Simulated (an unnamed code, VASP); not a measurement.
**One calculation of SnS2, two programs**

File INCAR:

```
PREC = Accurate ; ENCUT = 400
EDIFF = 1E-6 ; ISMEAR = 0
SIGMA = 0.05 ; LREAL = False
LASPH = True ; NELM = 120
ALGO = Normal ; ISIF = 2
LWAVE = False ; LCHARG = False
LDIPOL = True ; IDIPOL = 3
DIPOL = 0.5 0.5 0.500 ; GGA = PS
NBANDS = 107 ; GGA_COMPAT = False
NELMDL = -8
```

The input KPOINTS:

```
Automatic mesh
0
Gamma
  5 4 1
```

POSCAR

```
SnS2
1.0
    6.3242618826      0.0000000000      0.0000000000
   -3.1621309413      6.3279951017      0.0000000000
    0.0000000000      0.0000000000     26.3385551397
S Sn
14 7
Direct
    0.0135507999      0.6937682665      0.2847536609
    0.9032141633      0.1397616598      0.3170405869
    0.4719332815      0.6105332296      0.3511212863
    0.3615966448      0.0565266230      0.3834082122
    0.9303157630      0.5272981928      0.4174889117
    0.8199791264      0.9732915861      0.4497758376
    0.3886982446      0.4440631559      0.4838565370
    0.2783616080      0.8900565493      0.5161434630
    0.8470807262      0.3608281191      0.5502241624
    0.7367440896      0.8068215124      0.5825110883
    0.3054632078      0.2775930822      0.6165917878
    0.1951265711      0.7235864756      0.6488787137
    0.7638456893      0.1943580453      0.6829594131
    0.6535090527      0.6403514387      0.7152463391
    0.4583824816      0.9167649631      0.3008971239
    0.9167649631      0.8335299263      0.3672647493
    0.3751474447      0.7502948894      0.4336323746
    0.8335299263      0.6670598526      0.5000000000
    0.2919124079      0.5838248157      0.5663676254
    0.7502948894      0.5005897789      0.6327352507
    0.2086773710      0.4173547420      0.6991028761
```

Input for the unnamed code:

```yaml
crystal:
  lattice:
    - [6.3242618826, 0.0, 0.0]
    - [-3.1621309413, 6.3279951017, 0.0]
    - [0.0, 0.0, 26.3385551397]
  atoms:
    - { symbol: S, position: [0.0135507999, 0.6937682665, 0.2847536609] }
    - { symbol: Sn, position: [0.4583824816, 0.9167649631, 0.3008971239] }
    - { symbol: S, position: [0.9032141633, 0.1397616598, 0.3170405869] }
    - { symbol: S, position: [0.4719332815, 0.6105332296, 0.3511212863] }
    - { symbol: Sn, position: [0.9167649631, 0.8335299263, 0.3672647493] }
    - { symbol: S, position: [0.3615966448, 0.056526623, 0.3834082122] }
    - { symbol: S, position: [0.930315763, 0.5272981928, 0.4174889117] }
    - { symbol: Sn, position: [0.3751474447, 0.7502948894, 0.4336323746] }
    - { symbol: S, position: [0.8199791264, 0.9732915861, 0.4497758376] }
    - { symbol: S, position: [0.3886982446, 0.4440631559, 0.483856537] }
    - { symbol: Sn, position: [0.8335299263, 0.6670598526, 0.5] }
    - { symbol: S, position: [0.278361608, 0.8900565493, 0.516143463] }
    - { symbol: S, position: [0.8470807262, 0.3608281191, 0.5502241624] }
    - { symbol: Sn, position: [0.2919124079, 0.5838248157, 0.5663676254] }
    - { symbol: S, position: [0.7367440896, 0.8068215124, 0.5825110883] }
    - { symbol: S, position: [0.3054632078, 0.2775930822, 0.6165917878] }
    - { symbol: Sn, position: [0.7502948894, 0.5005897789, 0.6327352507] }
    - { symbol: S, position: [0.1951265711, 0.7235864756, 0.6488787137] }
    - { symbol: S, position: [0.7638456893, 0.1943580453, 0.6829594131] }
    - { symbol: Sn, position: [0.208677371, 0.417354742, 0.6991028761] }
    - { symbol: S, position: [0.6535090527, 0.6403514387, 0.7152463391] }
basis:
  ecutwfc: 420
kpoints:
  mp_grid: { grid: [5, 4, 1] }
hamiltonian:
  xc: pbesol
scf:
  occupations: { method: gaussian, width: 0.05 }
output:
  forces: true
  stress: true
  eigenvalues: true
  write_density: true
  write_potential: true
  elf: true
  volumetric_format: npy
efield:
  axis: 3
  dipole_correction: true
  ramp_width: 0.04
```

Alike in both runs: task single point; functional PBEsol; k mesh 5 × 4 × 1; occupations gaussian, width 0.05 eV; no spin polarisation.

|  | VASP | unnamed code |
| --- | --- | --- |
| version | VASP 6.6.1 | unnamed code |
| potentials or method | VASP PAW PBE potentials, release 64 (S, Sn_d) | scalar-relativistic, plane waves, PAW |
| plane-wave cutoff (eV) | 400 | 420 |
| valence electrons in the cell | 182 | 182 |

The unnamed code gave:

- gap on the k mesh at the Fermi level (eV): 0.26
- least direct gap on the mesh (eV): 0.26
- rms of the force components (eV/Å): 0.450

Problem. Which values does VASP return?

Solution. gap on the k mesh at the Fermi level (eV): 0.27; least direct gap on the mesh (eV): 0.27; rms of the force components (eV/Å): 0.451.

VASP's potentials were made for PBE, not for PBEsol. The functional is the same, so the differences come from potentials, cutoffs and numerics. The unnamed code's warnings: xc potential rough in thin density.

How long it took:

- unnamed code: 87 s of wall time on 2 threads of an Intel Xeon 6975P-C (Granite Rapids), started by `dft run input.yaml --threads 2 --pin off --max-ram 5120MiB --backend cpu --events-out ev --progress --plain --runs-dir out`.

Each time is that of a single run on a host shared with other jobs, which can slow it. A run may also have computed things that aren't shown. The unnamed code was a development build. These times show the scale of the cost.
